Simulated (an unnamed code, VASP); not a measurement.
**One calculation of KAgAuC6N6, two programs**

```
K Ag C Au N
1.0
     0.00000    5.65947    5.65947
     5.65947    0.00000    5.65947
     5.65947    5.65947    0.00000
K Ag C Au N
1 1 6 1 6
Direct
  0.75000 0.75000 0.75000
  0.00000 0.00000 0.00000
  0.80323 0.19677 0.19677
  0.19677 0.19677 0.80323
  0.80323 0.19677 0.80323
  0.19677 0.80323 0.80323
  0.80323 0.80323 0.19677
  0.19677 0.80323 0.19677
  0.50000 0.50000 0.50000
  0.69976 0.30024 0.30024
  0.30024 0.30024 0.69976
  0.69976 0.30024 0.69976
  0.30024 0.69976 0.69976
  0.69976 0.69976 0.30024
  0.30024 0.69976 0.30024
```

Alike in both runs: functional PBE; k mesh 4 × 4 × 4; occupations gaussian, width 0.1 eV; no spin polarisation.

The unnamed code relaxed the structure, and its values are those at the end. VASP's run is a single point on that final structure, the one shown.

|  | VASP | unnamed code |
| --- | --- | --- |
| version | VASP 6.6.1 | unnamed code |
| potentials or method | VASP PAW PBE potentials, release 64 (K_sv, Ag, C, Au, N) | scalar-relativistic, plane waves, PAW |
| plane-wave cutoff (eV) | 520 | 420 |
| valence electrons in the cell | 85 | 101 |

VASP gave:

```
gap on the k mesh at the Fermi level (eV) : none
pressure (GPa)                            : 0.6
rms of the force components (eV/Å)        : 0.205
```

Problem. Estimate the unnamed code's values.

Solution. gap on the k mesh at the Fermi level (eV): none; pressure (GPa): 0.3; rms of the force components (eV/Å): 0.003.

A gap of «none» marks a metal or a gap that the smearing closes. One of these differences is far larger than is usual between the two programs; its cause wasn't traced. The functional is the same, so the differences come from potentials, cutoffs and numerics. VASP's potentials hold 85 valence electrons a cell and the unnamed code's 101, so a difference there can come from the potentials and not from the codes.

Spin-orbit coupling is off throughout. Noted on VASP's run: the standard files for N, O and F lose accuracy on very short bonds.

Time and hardware:

|  | unnamed code | VASP |
| --- | --- | --- |
| wall time | 57 s | not given |
| run on | 1 thread | 1 core |
| processor | AMD EPYC 9R45 (Zen 5) | Intel Xeon 8259CL |
| launch command | `dft run input.yaml --threads 1 --pin off --max-ram 2560MiB --backend cpu --events-out ev --progress --plain --runs-dir out` | `mpirun -np 1 vasp_std > vasp.out` |

Each run was timed once on a host shared with other jobs, which can slow it. The unnamed code's time covers its whole relaxation, of 10 steps. The unnamed code was a development build.
